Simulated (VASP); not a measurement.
Write the native input for VASP 6.6.1 that does the following.

| Item | Value |
| --- | --- |
| Task | relaxation of cell and atoms |
| Functional | LDA |
| Potentials or basis | VASP PAW LDA potentials, release 64 (Hf_pv, H) |
| Cutoff | 500 eV |
| k mesh | 11 × 11 × 11 |
| Occupations | fermi-dirac, width 0.1 eV |
| Spin | no spin polarisation |
| Dipole correction | no |
| Further INCAR settings | ALGO = Normal; EDIFF = 1e-07; IBRION = 2; EDIFFG = -0.02; NSW = 80; ISIF = 3 |

The structure of HfH3 lies in POSCAR:

```
HfH3
1.0
    3.7236849666      0.0000000469      0.0000000575
    1.2205313407      3.5179728505      0.0000000575
   -2.4721081870     -1.7589864724      2.1588138948
Hf H
1 3
Direct
    0.0000000000      0.0000000000      0.0000000000
    0.7500000000      0.2500000000      0.5000000000
    0.2500000000      0.7500000000      0.5000000000
    0.5000000000      0.5000000000      0.0000000000
```

The input as run:

INCAR

```
SYSTEM = HfH3
ALGO = Normal
EDIFF = 1E-7
EDIFFG = -0.02
ENCUT = 500
GGA_COMPAT = .False.
IBRION = 2
ISIF = 3
ISMEAR = -1
LASPH = .True.
LCHARG = .False.
LREAL = .False.
LWAVE = .False.
NELM = 120
NELMIN = 4
NSW = 80
PREC = Accurate
SIGMA = 0.1
```

KPOINTS

```
k-points
0
Gamma
  11 11 11
  0 0 0
```

Potentials or basis: VASP PAW LDA potentials, release 64 (Hf_pv, H).

Command:

```console
$ cat potpaw_LDA.64/Hf_pv/POTCAR potpaw_LDA.64/H/POTCAR > POTCAR
$ mpirun -np 1 vasp_std > vasp.out
```

It gave:

| Item | Value |
| --- | --- |
| Relaxed volume | 6.65 Å³/atom |
| Relaxed cell | a = 3.608 Å, b = 3.608 Å, c = 3.608 Å, α = 130.41°, β = 130.41°, γ = 72.75° |
| Space group after relaxing (to 0.1 Å) | I4/mmm (No. 139) |
| Energy gained by relaxing | 12.7 meV/atom |
| Ionic steps | 5 |
| Pressure after relaxing | 0.1 GPa |
| Band gap on the k mesh | zero (an odd number of electrons rules out a gap without spin polarisation) |

Caveat: spin-orbit coupling is left out, which moves the levels of the heavy elements; an odd number of electrons without spin polarisation forces a metal; a magnetic or distorted state may lie lower.

It took 2.2 min on 1 thread of Intel Xeon 8481C, with other jobs on the host, peak memory 0.18 GiB.
